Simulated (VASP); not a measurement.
# AlH7 (Pm-3) in VASP: single point with PBE

Aim: the single point of AlH7 with PBE.

Everything below comes from runs of VASP 6.6.1. Logs are shortened: lines on timing, memory, paths and dates and some standing lists are left out, and cuts for length are marked.

## 1. The cell of the first run

The structure is cubic, space group Pm-3 (No. 200). Conventional cell: a = 4.050 Å, b = 4.050 Å, c = 4.050 Å, α = 90.00°, β = 90.00°, γ = 90.00°. Within 3.6 Å of Al (site symmetry m-3) lie 32 H at 2.60 to 3.51 Å. H (site symmetry mm2) has 1 H at 0.79 Å within 1.1 Å. Within 2.7 Å of H (site symmetry m-3) lie 12 H at 2.06 Å.

The cell was generated, and may not be a known phase.

## 2. Single point, PBE

Input file INCAR:

```
ALGO = Normal
EDIFF = 1E-6
ENCUT = 500
GGA = PE
GGA_COMPAT = F
ISIF = 2
ISMEAR = 0
LASPH = T
LCHARG = T
LELF = T
LREAL = F
LVHAR = T
LWAVE = F
NBANDS = 15
NELM = 120
PREC = Accurate
SIGMA = 0.2
```

Input file KPOINTS:

```
k-points
0
Gamma
  4 4 4
```

Input file POSCAR:

```
AlH7
1.0
    4.0504377667      0.0000000000      0.0000000000
    0.0000000000      4.0504377667      0.0000000000
    0.0000000000      0.0000000000      4.0504377667
Al H
1 7
Direct
    0.5000000000      0.5000000000      0.5000000000
    0.9020446723      0.0000000000      0.5000000000
    0.0979553277      0.0000000000      0.5000000000
    0.5000000000      0.9020446723      0.0000000000
    0.5000000000      0.0979553277      0.0000000000
    0.0000000000      0.5000000000      0.9020446723
    0.0000000000      0.5000000000      0.0979553277
    0.0000000000      0.0000000000      0.0000000000
```

Potentials or basis: VASP PAW PBE potentials, release 64 (Al, H).

Command:

```console
$ cat potpaw_PBE.64/Al/POTCAR potpaw_PBE.64/H/POTCAR > POTCAR
$ mpirun -np 1 vasp_std > vasp.out
```

OUTCAR:

```text
EDIFF = 1E-6
   ENCUT = 500
   GGA = PE
   ISIF = 2
   ISMEAR = 0
   LASPH = T
   LREAL = F
   NELM = 120
   PREC = Accurate

 ion  position               nearest neighbor table
   1  0.500  0.500  0.500-
   2  0.902  0.000  0.500-   3 0.79
   3  0.098  0.000  0.500-   2 0.79
   4  0.500  0.902  0.000-   5 0.79
   5  0.500  0.098  0.000-   4 0.79
   6  0.000  0.500  0.902-   7 0.79
   7  0.000  0.500  0.098-   6 0.79
   8  0.000  0.000  0.000-

  LATTYP: Found a simple cubic cell.
 ALAT       =     4.0504377667

  Lattice vectors:

 A1 = (   4.0504377667,   0.0000000000,   0.0000000000)
 A2 = (   0.0000000000,   4.0504377667,   0.0000000000)
 A3 = (   0.0000000000,   0.0000000000,   4.0504377667)

Analysis of symmetry for initial positions (statically):
=====================================================================
 Subroutine PRICEL returns:
 Original cell was already a primitive cell.

 Routine SETGRP: Setting up the symmetry group for a
 simple cubic supercell.

 Subroutine GETGRP returns: Found 24 space group operations
 (whereof 24 operations were pure point group operations)
 out of a pool of 48 trial point group operations.

The static configuration has the point symmetry T_h .

Analysis of symmetry for dynamics (positions and initial velocities):
=====================================================================
 Subroutine PRICEL returns:
 Original cell was already a primitive cell.

 Routine SETGRP: Setting up the symmetry group for a
 simple cubic supercell.

 Subroutine GETGRP returns: Found 24 space group operations
 (whereof 24 operations were pure point group operations)
 out of a pool of 48 trial point group operations.

The dynamic configuration has the point symmetry T_h .

 Subroutine INISYM returns: Found 24 space group operations
 (whereof 24 operations are pure point group operations),
 and found     1 'primitive' translations

----------------------------------------------------------------------------------------

                                     Primitive cell

  volume of cell :      66.4517

  direct lattice vectors                    reciprocal lattice vectors
     4.050437767  0.000000000  0.000000000     0.246886894  0.000000000  0.000000000
     0.000000000  4.050437767  0.000000000     0.000000000  0.246886894  0.000000000
     0.000000000  0.000000000  4.050437767     0.000000000  0.000000000  0.246886894

  length of vectors
     4.050437767  4.050437767  4.050437767     0.246886894  0.246886894  0.246886894

  position of ions in fractional coordinates (direct lattice)
     0.500000000  0.500000000  0.500000000
     0.902044672  0.000000000  0.500000000
     0.097955328  0.000000000  0.500000000
     0.500000000  0.902044672  0.000000000
     0.500000000  0.097955328  0.000000000
     0.000000000  0.500000000  0.902044672
     0.000000000  0.500000000  0.097955328
     0.000000000  0.000000000  0.000000000

  ion indices of the primitive-cell ions
   primitive index   ion index
                 1           1
                 2           2
                 3           3
                 4           4
                 5           5
                 6           6
                 7           7
                 8           8

----------------------------------------------------------------------------------------

 KPOINTS: k-points

Automatic generation of k-mesh.
 Grid dimensions read from file:
 generate k-points for:    4    4    4

 Generating k-lattice:

  Cartesian coordinates                     Fractional coordinates (reciprocal lattice)
     0.061721724  0.000000000  0.000000000     0.250000000  0.000000000  0.000000000
     0.000000000  0.061721724  0.000000000     0.000000000  0.250000000  0.000000000
     0.000000000  0.000000000  0.061721724     0.000000000  0.000000000  0.250000000

  Length of vectors
     0.061721724  0.061721724  0.061721724

  Shift w.r.t. Gamma in fractional coordinates (k-lattice)
     0.000000000  0.000000000  0.000000000

 Subroutine IBZKPT returns following result:
 ===========================================

 Found     11 irreducible k-points:

 Following reciprocal coordinates:
            Coordinates               Weight
  0.000000  0.000000  0.000000      1.000000
  0.250000  0.000000  0.000000      6.000000
  0.500000  0.000000  0.000000      3.000000
  0.250000  0.250000  0.000000     12.000000
  0.500000  0.250000  0.000000      6.000000
 -0.250000  0.500000  0.000000      6.000000
  0.500000  0.500000  0.000000      3.000000
  0.250000  0.250000  0.250000      8.000000
  0.500000  0.250000  0.250000     12.000000
  0.500000  0.500000  0.250000      6.000000
  0.500000  0.500000  0.500000      1.000000
   k-points           NKPTS =     11   k-points in BZ     NKDIM =     11   number of bands    NBANDS=     15
   number of dos      NEDOS =    301   number of ions     NIONS =      8
   total plane-waves  NPLWV =  27000
   dimension x,y,z NGX =    30 NGY =   30 NGZ =   30
   dimension x,y,z NGXF=    60 NGYF=   60 NGZF=   60
   ions per type =               1   7
   NGX,Y,Z   is equivalent  to a cutoff of  12.31, 12.31, 12.31 a.u.
   NGXF,Y,Z  is equivalent  to a cutoff of  24.63, 24.63, 24.63 a.u.
 SYSTEM =  unknown system
   PREC   = accura    normal or accurate (medium, high low for compatibility)
   ISTART =      0    job   : 0-new  1-cont  2-samecut
   ICHARG =      2    charge: 1-file 2-atom 10-const
   ISPIN  =      1    spin polarized calculation?
   LNONCOLLINEAR =      F non collinear calculations
   LSORBIT =      F    spin-orbit coupling
   LASPH  =      T    aspherical Exc in radial PAW
   ENCUT  =  500.0 eV  36.75 Ry    6.06 a.u.   7.38  7.38  7.38*2*pi/ulx,y,z
   NELM   =    120;   NELMIN=  2; NELMDL= -5     # of ELM steps
   EDIFF  = 0.1E-05   stopping-criterion for ELM
   LREAL  =      F    real-space projection
   EDIFFG = 0.1E-04   stopping-criterion for IOM
   NSW    =      0    number of steps for IOM
   IBRION =     -1    ionic relax: 0-MD 1-quasi-New 2-CG
   NFREE  =      0    steps in history (QN), initial steepest desc. (CG)
   ISIF   =      2    stress and relaxation
   ISYM   =      2    0-nonsym 1-usesym 2-fastsym
   POTIM  = 0.5000    time-step for ionic-motion
   TEBEG  =    0.0;   TEEND  =   0.0 temperature during run
   PSTRESS=    0.0 pullay stress
   NELECT =      10.0000    total number of electrons
   NUPDOWN=      -1.0000    fix difference up-down
   EMIN   =  10.00;   EMAX   =-10.00  energy-range for DOS
   EFERMI =   0.00;   METHOD = LEGACY
   ISMEAR =     0;   SIGMA  =   0.20  broadening in eV -4-tet -1-fermi 0-gaus
   EFERMI_NEDOS =   21; number of points for ismear=-14 and -15
   IALGO  =     38    algorithm
   IMIX   =      4    mixing-type and parameters
     AMIX     =   0.40;   BMIX     =  1.00
     AMIX_MAG =   1.60;   BMIX_MAG =  1.00
  volume/ion in A,a.u.               =       8.31        56.05
  Fermi-wavevector in a.u.,A,eV,Ry     =   0.870775  1.645527 10.316617  0.758250
  Thomas-Fermi vector in A             =   1.989789
   LORBIT       =      0    0 simple, 1 ext, 2 COOP (PROOUT), +10 PAW based schemes
   GGA     = PE    functional components
   LHFCALC =     F    Hartree Fock is set to
   AEXX    =    0.0000 exact exchange contribution
   IVDW    =     0    specifies the selected vdW correction
   LEPSILON=     F    determine dielectric tensor
   LRPA    =     F    only Hartree local field effects (RPA)
 non-spin polarized calculation
 Gauss-broadening in eV      SIGMA  =   0.20
  energy-cutoff  :      500.00
  volume of cell :       66.45
 maximum number of plane-waves:      1743
 NGX is ok and might be reduce to    30

 number of electron      10.0000000 magnetization

 number of electron       9.9999989 magnetization

 Free energy of the ion-electron system (eV)
  ---------------------------------------------------
  ext. energy  EPLUGINS =         0.00000000
  ---------------------------------------------------
  free energy    TOTEN  =       -21.87497023 eV

  energy without entropy =      -21.84106640  energy(sigma->0) =      -21.85801832

 E-fermi :   1.3684     XC(G=0):  -8.2557

 val. band max:        1.2634110263   @ k =   0.5000   0.5000   0.2500
 cond. band min:       1.8312133979   @ k =   0.5000   0.0000   0.0000
 fundamental gap:      0.5678023717
 Fermi energy:         1.3684276211

 k-point     1 :       0.0000    0.0000    0.0000
  band No.  band energies     occupation
      1      -9.2028      2.00000
      2      -4.9352      2.00000
      3      -4.9352      2.00000
      4      -0.7376      2.00000
      5       2.3508      0.00000
      6       2.3508      0.00000
      7       2.3508      0.00000
      8       3.3596      0.00000
      9       8.4876      0.00000
     10       8.4876      0.00000
     11       9.8866      0.00000
     12       9.8866      0.00000
     13       9.8866      0.00000
     14      11.4304      0.00000
     15      11.4304      0.00000

 k-point     2 :       0.2500    0.0000    0.0000
  band No.  band energies     occupation
      1      -8.7496      2.00000
      2      -5.6913      2.00000
      3      -4.8400      2.00000
      4      -1.3215      2.00000
      5       2.5823      0.00000
      6       2.7429      0.00000
      7       2.8657      0.00000
      8       3.7827      0.00000
      9       6.3602      0.00000
     10       7.1683      0.00000
     11       8.2271      0.00000
     12       9.5149      0.00000
     13      10.2022      0.00000
     14      11.2436      0.00000
     15      11.9452      0.00000

 k-point     3 :       0.5000    0.0000    0.0000
  band No.  band energies     occupation
      1      -7.7621      2.00000
      2      -7.0387      2.00000
      3      -4.7404      2.00000
      4      -1.3705      2.00000
      5       1.8312      0.00107
      6       3.3262      0.00000
      7       4.0355      0.00000
      8       4.7136      0.00000
      9       4.9888      0.00000
     10       5.2196      0.00000
     11       6.5967      0.00000
     12      10.5957      0.00000
     13      11.0147      0.00000
     14      12.8473      0.00000
     15      13.2626      0.00000

 k-point     4 :       0.2500    0.2500    0.0000
  band No.  band energies     occupation
      1      -8.3117      2.00000
      2      -5.6929      2.00000
      3      -5.2353      2.00000
      4      -1.8745      2.00000
      5       1.8417      0.00082
      6       2.6348      0.00000
      7       3.2545      0.00000
      8       3.7960      0.00000
      9       7.0329      0.00000
     10       7.5181      0.00000
     11       7.9303      0.00000
     12       8.7485      0.00000
     13       9.5908      0.00000
     14      11.7149      0.00000
     15      12.4028      0.00000
[... 73 lines left out ...]
 k-point     9 :       0.5000    0.2500    0.2500
  band No.  band energies     occupation
      1      -7.0041      2.00000
      2      -6.4425      2.00000
      3      -5.3638      2.00000
      4      -2.1748      2.00000
      5       0.3428      2.00000
      6       1.1872      1.79991
      7       2.1485      0.00000
      8       3.6122      0.00000
      9       7.9661      0.00000
     10       8.0133      0.00000
     11       9.4885      0.00000
     12       9.6204      0.00000
     13      12.0951      0.00000
     14      12.4665      0.00000
     15      13.4139      0.00000

 k-point    10 :       0.5000    0.5000    0.2500
  band No.  band energies     occupation
      1      -6.1344      2.00000
      2      -6.1105      2.00000
      3      -6.0750      2.00000
      4      -2.5000      2.00000
      5      -0.0205      2.00000
      6       0.9925      1.99214
      7       1.2634      1.54226
      8       2.1363      0.00000
      9       8.5769      0.00000
     10       9.9736      0.00000
     11      10.1101      0.00000
     12      11.0915      0.00000
     13      12.5257      0.00000
     14      12.6405      0.00000
     15      13.6632      0.00000

 k-point    11 :       0.5000    0.5000    0.5000
  band No.  band energies     occupation
      1      -5.8748      2.00000
      2      -5.8748      2.00000
      3      -5.8748      2.00000
      4      -1.5383      2.00000
      5      -0.8398      2.00000
      6       0.1597      2.00000
      7       0.1597      2.00000
      8       0.1597      2.00000
      9      11.8237      0.00000
     10      11.8237      0.00000
     11      11.8237      0.00000
     12      12.8245      0.00000
     13      12.8245      0.00000
     14      12.8245      0.00000
     15      14.4899      0.00000

------------------------ aborting loop because EDIFF is reached ----------------------------------------

  FORCE on cell =-STRESS in cart. coord.  units (eV):
  Direction    XX          YY          ZZ          XY          YZ          ZX
  --------------------------------------------------------------------------------------
  -------------------------------------------------------------------------------------
  Total       -0.0217938     -0.0217938     -0.0217938     -0.0000000      0.0000000      0.0000000
  in kB       -0.5254579     -0.5254579     -0.5254579     -0.0000000      0.0000000      0.0000000
  external PRESSURE =      -0.5254579 kB  Pullay stress =       0.0000000 kB

 VOLUME and BASIS-vectors are now :
 -----------------------------------------------------------------------------
  energy-cutoff  :      500.00
  volume of cell :       66.45
      direct lattice vectors                 reciprocal lattice vectors
     4.050437767  0.000000000  0.000000000     0.246886894  0.000000000  0.000000000
     0.000000000  4.050437767  0.000000000     0.000000000  0.246886894  0.000000000
     0.000000000  0.000000000  4.050437767     0.000000000  0.000000000  0.246886894

 POSITION                                       TOTAL-FORCE (eV/Angst)
 -----------------------------------------------------------------------------------
      2.02522      2.02522      2.02522         0.000000      0.000000     -0.000000
      3.65368      0.00000      2.02522        -0.024688      0.000000     -0.000000
      0.39676      0.00000      2.02522         0.024688     -0.000000     -0.000000
      2.02522      3.65368      0.00000        -0.000000     -0.024688     -0.000000
      2.02522      0.39676      0.00000        -0.000000      0.024688     -0.000000
      0.00000      2.02522      3.65368        -0.000000      0.000000     -0.024688
      0.00000      2.02522      0.39676         0.000000     -0.000000      0.024688
      0.00000      0.00000      0.00000         0.000000      0.000000     -0.000000
 -----------------------------------------------------------------------------------
    total drift:                               -0.000000     -0.000000      0.000000

  FREE ENERGIE OF THE ION-ELECTRON SYSTEM (eV)
  ---------------------------------------------------
  free  energy   TOTEN  =       -21.8749702304 eV

  energy  without entropy=      -21.8410664033  energy(sigma->0) =      -21.85801832
```

It took 9.9 s on 1 thread of Intel Xeon (Emerald Rapids), shared host; peak memory 0.16 GiB.

Results:

| Item | Value |
| --- | --- |
| Free energy | -21.8750 eV |
| Pressure | -0.1 GPa |
| Largest force | 0.025 eV/Å |
| Band gap on the k mesh | zero (bands 5 and 6 overlap by 2.42 eV) |

Forces in eV/Å, atoms in the order of the input:
```
Al   0.000  0.000  0.000
H   -0.025  0.000  0.000
H    0.025  0.000  0.000
H    0.000 -0.025  0.000
H    0.000  0.025  0.000
H    0.000  0.000 -0.025
H    0.000  0.000  0.025
H    0.000  0.000  0.000
```

Caveat: the k points lie up to 0.39 Å⁻¹ apart, too coarse for converged energies and pressures of a metal.

The gap in the log of VASP goes by the Fermi energy; the results here count the filled bands.